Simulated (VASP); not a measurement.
A run of VASP 6.6.1 is set up as follows.

File INCAR:

```
  ALGO = Normal
  EDIFF = 1E-7
  EDIFFG = -0.01
  ENCUT = 500
  GGA = PE
  GGA_COMPAT = F
  IBRION = 2
  ISIF = 3
  ISMEAR = 0
  LASPH = T
  LCHARG = F
  LREAL = F
  LWAVE = F
  NELM = 120
  NELMIN = 4
  NSW = 100
  PREC = Accurate
  SIGMA = 0.1
```

Contents of KPOINTS:

```
k-points
0
Gamma
  14 14 14
```

POSCAR

```
W2Se
1.0
    0.0000000000      2.9744722415      2.9744722415
    2.9744722415      0.0000000000      2.9744722415
    2.9744722415      2.9744722415      0.0000000000
W Se
2 1
Direct
    0.2500000000      0.2500000000      0.2500000000
    0.7500000000      0.7500000000      0.7500000000
    0.0000000000      0.0000000000      0.0000000000
```

Potentials or basis: VASP PAW PBE potentials, release 64 (W_sv, Se).

Launch:

```bash
$ cat potpaw_PBE.64/W_sv/POTCAR potpaw_PBE.64/Se/POTCAR > POTCAR
$ mpirun -np 1 vasp_std > vasp.out
```

Predict the relaxed volume.

17.60 Å³/atom.

What does it give for the relaxed cell?

a = 4.211 Å, b = 4.211 Å, c = 4.211 Å, α = 60.00°, β = 60.00°, γ = 60.00°.

Predict the band gap on the k mesh.

zero (bands 17 and 18 overlap by 2.50 eV).

What does it give for the space group after relaxing (to 0.1 Å)?

Fm-3m (No. 225).

The path:
```tsv
step	energy change (eV)	largest force (eV/Å)	pressure (GPa)	volume (Å³)
1	0.0000	0.0000	0.58	52.63
2	0.0009	0.0000	-1.17	53.11
3	-0.0003	0.0000	0.01	52.79
```

Caveat: spin-orbit coupling is left out, which moves the levels of the heavy elements.

Time and hardware: the PBE cell relaxation behind this (3 atoms in its input) needed 2.5 min of wall time on one MPI rank of Intel Xeon (Emerald Rapids). The host was shared, so the time is rough.
